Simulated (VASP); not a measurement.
# CoSn2 (I4/mcm) in VASP: relaxation of shape and atoms at fixed volume with PBEsol

Aim: the relaxation of shape and atoms at fixed volume of CoSn2 with PBEsol.

Everything below comes from runs of VASP 6.6.1. Logs are shortened: lines on timing, memory, paths and dates and some standing lists are left out, and cuts for length are marked.

## 1. The cell of the first run

It takes space group I4/mcm (No. 140, tetragonal). The conventional cell has a = 6.023 Å, b = 6.023 Å, c = 5.163 Å, α = 90.00°, β = 90.00°, γ = 90.00°. Co (site symmetry 422) has 2 Co at 2.58 Å and 8 Sn at 2.59 Å within 3.4 Å. Sn (site symmetry m2m) has 4 Co at 2.59 Å and 11 Sn at 2.82 to 3.26 Å within 3.4 Å.

## 2. Relaxation of shape and atoms at fixed volume, PBEsol (15.61 Å³/atom)

File INCAR:

```
ALGO = Fast ; EDIFF = 1E-7
EDIFFG = -0.01 ; ENCUT = 600
GGA = PS ; IBRION = 2
ISIF = 4 ; ISMEAR = 0
LASPH = T ; LCHARG = F
LREAL = F ; LWAVE = F
NELM = 100 ; NSW = 50
PREC = Accurate ; SIGMA = 0.1
```

File KPOINTS:

```
k-points
0
Gamma
  8 8 8
```

File POSCAR:

```
CoSn2
1.0
   -3.0114275623      3.0114275623      2.5816755509
    3.0114275623     -3.0114275623      2.5816755509
    3.0114275623      3.0114275623     -2.5816755509
Co Sn
2 4
Direct
    0.2500000000      0.2500000000      0.0000000000
    0.7500000000      0.7500000000      0.0000000000
    0.6654105132      0.1654105132      0.8308210263
    0.1654105132      0.3345894868      0.5000000000
    0.3345894868      0.8345894868      0.1691789737
    0.8345894868      0.6654105132      0.5000000000
```

Potentials or basis: VASP PAW PBE potentials, release 64 (Co, Sn_d).

Run with:

```
> cat potpaw_PBE.64/Co/POTCAR potpaw_PBE.64/Sn_d/POTCAR > POTCAR
> mpirun -np 1 vasp_std > vasp.out
```

OUTCAR:

```text
EDIFF = 1E-7
   EDIFFG = -0.01
   ENCUT = 600
   GGA = PS
   IBRION = 2
   ISIF = 4
   ISMEAR = 0
   LASPH = T
   LREAL = F
   NELM = 100
   NSW = 50
   PREC = Accurate

 ion  position               nearest neighbor table
   1  0.250  0.250  0.000-   2 2.58   2 2.58   3 2.59   5 2.59   6 2.59   6 2.59   4 2.59   4 2.59
                             3 2.59   5 2.59
   2  0.750  0.750  0.000-   1 2.58   1 2.58   3 2.59   5 2.59   4 2.59   4 2.59   6 2.59   6 2.59
                             5 2.59   3 2.59
   3  0.665  0.165  0.831-   1 2.59   2 2.59   1 2.59   2 2.59   5 2.82   5 2.96   5 2.96   6 3.18
                             4 3.18   4 3.18   6 3.18   6 3.26   4 3.26   4 3.26   6 3.26
   4  0.165  0.335  0.500-   2 2.59   2 2.59   1 2.59   1 2.59   6 2.82   6 2.96   6 2.96   3 3.18
                             5 3.18   5 3.18   3 3.18   3 3.26   5 3.26   3 3.26   5 3.26
   5  0.335  0.835  0.169-   1 2.59   2 2.59   1 2.59   2 2.59   3 2.82   3 2.96   3 2.96   6 3.18
                             4 3.18   6 3.18   4 3.18   4 3.26   6 3.26   6 3.26   4 3.26
   6  0.835  0.665  0.500-   1 2.59   1 2.59   2 2.59   2 2.59   4 2.82   4 2.96   4 2.96   5 3.18
                             3 3.18   3 3.18   5 3.18   5 3.26   3 3.26   3 3.26   5 3.26

  LATTYP: Found a body centered tetragonal cell.
 ALAT       =     6.0228551246
 C/A-ratio  =     0.8572929275

  Lattice vectors:

 A1 = (  -3.0114275623,   3.0114275623,   2.5816755509)
 A2 = (   3.0114275623,  -3.0114275623,   2.5816755509)
 A3 = (   3.0114275623,   3.0114275623,  -2.5816755509)

Analysis of symmetry for initial positions (statically):
=====================================================================
 Subroutine PRICEL returns:
 Original cell was already a primitive cell.

 Routine SETGRP: Setting up the symmetry group for a
 body centered tetragonal supercell.

 Subroutine GETGRP returns: Found 16 space group operations
 (whereof  8 operations were pure point group operations)
 out of a pool of 16 trial point group operations.

The static configuration has the point symmetry C_4h.
 The point group associated with its full space group is D_4h.

Analysis of symmetry for dynamics (positions and initial velocities):
=====================================================================
 Subroutine PRICEL returns:
 Original cell was already a primitive cell.

 Routine SETGRP: Setting up the symmetry group for a
 body centered tetragonal supercell.

 Subroutine GETGRP returns: Found 16 space group operations
 (whereof  8 operations were pure point group operations)
 out of a pool of 16 trial point group operations.

The dynamic configuration has the point symmetry C_4h.
 The point group associated with its full space group is D_4h.

 Subroutine INISYM returns: Found 16 space group operations
 (whereof  8 operations are pure point group operations),
 and found     1 'primitive' translations

----------------------------------------------------------------------------------------

                                     Primitive cell

  volume of cell :      93.6497

  direct lattice vectors                    reciprocal lattice vectors
    -3.011427562  3.011427562  2.581675551     0.000000000  0.166034211  0.193672671
     3.011427562 -3.011427562  2.581675551     0.166034211  0.000000000  0.193672671
     3.011427562  3.011427562 -2.581675551     0.166034211  0.166034211  0.000000000

  length of vectors
     4.980204873  4.980204873  4.980204873     0.255100888  0.255100888  0.234807833

  position of ions in fractional coordinates (direct lattice)
     0.250000000  0.250000000  0.000000000
     0.750000000  0.750000000  0.000000000
     0.665410513  0.165410513  0.830821026
     0.165410513  0.334589487  0.500000000
     0.334589487  0.834589487  0.169178974
     0.834589487  0.665410513  0.500000000

  ion indices of the primitive-cell ions
   primitive index   ion index
                 1           1
                 2           2
                 3           3
                 4           4
                 5           5
                 6           6
[... 85 lines left out ...]
   EMIN   =  10.00;   EMAX   =-10.00  energy-range for DOS
   EFERMI =   0.00;   METHOD = LEGACY
   ISMEAR =     0;   SIGMA  =   0.10  broadening in eV -4-tet -1-fermi 0-gaus
   EFERMI_NEDOS =   21; number of points for ismear=-14 and -15
   IALGO  =     68    algorithm
   IMIX   =      4    mixing-type and parameters
     AMIX     =   0.40;   BMIX     =  1.00
     AMIX_MAG =   1.60;   BMIX_MAG =  1.00
  volume/ion in A,a.u.               =      15.61       105.33
  Fermi-wavevector in a.u.,A,eV,Ry     =   1.513503  2.860106 31.166741  2.290691
  Thomas-Fermi vector in A             =   2.623285
   LORBIT       =      0    0 simple, 1 ext, 2 COOP (PROOUT), +10 PAW based schemes
   GGA     = PS    functional components
   LHFCALC =     F    Hartree Fock is set to
   AEXX    =    0.0000 exact exchange contribution
   IVDW    =     0    specifies the selected vdW correction
   LEPSILON=     F    determine dielectric tensor
   LRPA    =     F    only Hartree local field effects (RPA)
 conjugate gradient relaxation of ions
 non-spin polarized calculation
 RMM-DIIS sequential band-by-band and
 Gauss-broadening in eV      SIGMA  =   0.10
  energy-cutoff  :      600.00
  volume of cell :       93.65
 maximum number of plane-waves:      3156
   NGX = 19   NGY = 19   NGZ = 19

--------------------------------------- Ionic step        1  -------------------------------------------

 number of electron      74.0000005 magnetization

 Free energy of the ion-electron system (eV)
  ---------------------------------------------------
  ext. energy  EPLUGINS =         0.00000000
  ---------------------------------------------------
  free energy    TOTEN  =       -32.56265501 eV

  energy without entropy =      -32.54957176  energy(sigma->0) =      -32.55611339

------------------------ aborting loop because EDIFF is reached ----------------------------------------

  FORCE on cell =-STRESS in cart. coord.  units (eV):
  Direction    XX          YY          ZZ          XY          YZ          ZX
  --------------------------------------------------------------------------------------
  -------------------------------------------------------------------------------------
  Total       12.2327136     12.2327136     12.1817123      0.0000000      0.0000000      0.0000000
  in kB      209.2795986    209.2795986    208.4070593      0.0000000      0.0000000      0.0000000
  external PRESSURE =     208.9887522 kB  Pullay stress =       0.0000000 kB

 VOLUME and BASIS-vectors are now :
 -----------------------------------------------------------------------------
  energy-cutoff  :      600.00
  volume of cell :       93.65
      direct lattice vectors                 reciprocal lattice vectors
    -3.011427562  3.011427562  2.581675551     0.000000000  0.166034211  0.193672671
     3.011427562 -3.011427562  2.581675551     0.166034211  0.000000000  0.193672671
     3.011427562  3.011427562 -2.581675551     0.166034211  0.166034211  0.000000000

 POSITION                                       TOTAL-FORCE (eV/Angst)
 -----------------------------------------------------------------------------------
      0.00000      0.00000      1.29084        -0.000000     -0.000000      0.000000
      0.00000      0.00000      3.87251        -0.000000     -0.000000      0.000000
      0.99624      4.00767      0.00000        -0.022815     -0.022815      0.000000
      2.01518      0.99624      0.00000         0.022815     -0.022815     -0.000000
      2.01518     -0.99624      2.58168         0.022815      0.022815      0.000000
      0.99624      2.01518      2.58168        -0.022815      0.022815      0.000000
 -----------------------------------------------------------------------------------
    total drift:                               -0.000000     -0.000000      0.000000

  FREE ENERGIE OF THE ION-ELECTRON SYSTEM (eV)
  ---------------------------------------------------
  free  energy   TOTEN  =       -32.5626550132 eV

  energy  without entropy=      -32.5495717582  energy(sigma->0) =      -32.55611339

--------------------------------------- Ionic step        2  -------------------------------------------

 number of electron      74.0000007 magnetization

 Free energy of the ion-electron system (eV)
  ---------------------------------------------------
  ext. energy  EPLUGINS =         0.00000000
  ---------------------------------------------------
  free energy    TOTEN  =       -32.56279246 eV

  energy without entropy =      -32.54969786  energy(sigma->0) =      -32.55624516

 E-fermi :  12.9245     XC(G=0): -12.7988

 val. band max:       12.9020433782   @ k =  -0.2500   0.5000   0.2500
 cond. band min:      12.9304210788   @ k =  -0.2500   0.3750   0.2500
 fundamental gap:      0.0283777006
 Fermi energy:        12.9245284812

 k-point     1 :       0.0000    0.0000    0.0000
  band No.  band energies     occupation
      1      -8.7890      2.00000
      2      -8.7831      2.00000
      3      -8.7371      2.00000
      4      -8.7371      2.00000
      5      -8.7262      2.00000
      6      -8.7174      2.00000
[... 1117 lines left out ...]
     43      17.5074      0.00000
     44      17.5095      0.00000

 [... further k-points ...]
[... 5 lines left out ...]
  --------------------------------------------------------------------------------------
  -------------------------------------------------------------------------------------
  Total       12.2114664     12.2114664     12.1815870      0.0000000      0.0000000      0.0000000
  in kB      208.9160984    208.9160984    208.4049150      0.0000000      0.0000000      0.0000000
  external PRESSURE =     208.7457039 kB  Pullay stress =       0.0000000 kB

 VOLUME and BASIS-vectors are now :
 -----------------------------------------------------------------------------
  energy-cutoff  :      600.00
  volume of cell :       93.65
      direct lattice vectors                 reciprocal lattice vectors
    -3.011839253  3.011839253  2.580969816     0.000000000  0.166011516  0.193725629
     3.011839253 -3.011839253  2.580969816     0.166011516  0.000000000  0.193725629
     3.011839253  3.011839253 -2.580969816     0.166011516  0.166011516  0.000000000

 POSITION                                       TOTAL-FORCE (eV/Angst)
 -----------------------------------------------------------------------------------
      3.01184      3.01184     -1.29048         0.000000      0.000000     -0.000000
      3.01184      3.01184      1.29048         0.000000      0.000000     -0.000000
      0.99528      4.00712      0.00000        -0.005501     -0.005501      0.000000
      2.01656      0.99528      0.00000         0.005501     -0.005501     -0.000000
      2.01656     -0.99528      2.58097         0.005501      0.005501     -0.000000
      0.99528      2.01656      2.58097        -0.005501      0.005501     -0.000000
 -----------------------------------------------------------------------------------
    total drift:                                0.000000     -0.000000      0.000000

  FREE ENERGIE OF THE ION-ELECTRON SYSTEM (eV)
  ---------------------------------------------------
  free  energy   TOTEN  =       -32.5627924585 eV

  energy  without entropy=      -32.5496978582  energy(sigma->0) =      -32.55624516

 reached required accuracy - stopping structural energy minimisation
```

Run time: 9.6 min. Hardware: 1 thread of Intel Xeon Platinum 8259CL at 2.50GHz (Skylake/Cascade Lake), shared host; peak memory 0.41 GiB.

What came out:

| Quantity | Value |
| --- | --- |
| Free energy | -32.5628 eV |
| Energy gained by relaxing | 0.0 meV/atom |
| Ionic steps | 2 |
| Pressure after relaxing | 20.9 GPa |
| Largest force after relaxing | 0.008 eV/Å |
| Band gap on the k mesh | zero (bands 37 and 38 overlap by 1.93 eV) |

Forces in eV/Å, atoms in the order of the input:
```
Co   0.000  0.000  0.000
Co   0.000  0.000  0.000
Sn  -0.006 -0.006  0.000
Sn   0.006 -0.006  0.000
Sn   0.006  0.006  0.000
Sn  -0.006  0.006  0.000
```

Step by step:
| step | energy change (eV) | largest force (eV/Å) | pressure (GPa) | volume (Å³) |
| --- | --- | --- | --- | --- |
| 1 | 0.0000 | 0.0323 | 20.90 | 93.65 |
| 2 | -0.0001 | 0.0078 | 20.87 | 93.65 |

Final structure:
```
Co Sn
1.0
    -3.01184    3.01184    2.58097
     3.01184   -3.01184    2.58097
     3.01184    3.01184   -2.58097
Co Sn
2 4
Direct
  0.25000 0.25000 0.00000
  0.75000 0.75000 0.00000
  0.66523 0.16523 0.83046
  0.16523 0.33477 0.50000
  0.33477 0.83477 0.16954
  0.83477 0.66523 0.50000
```

Caveat: the PAW data sets were made with another functional, which shifts forces and pressure a little; spin-orbit coupling is left out, which moves the levels of the heavy elements; the run has no spin polarisation.

The gap in the log of VASP goes by the Fermi energy; the results here count the filled bands.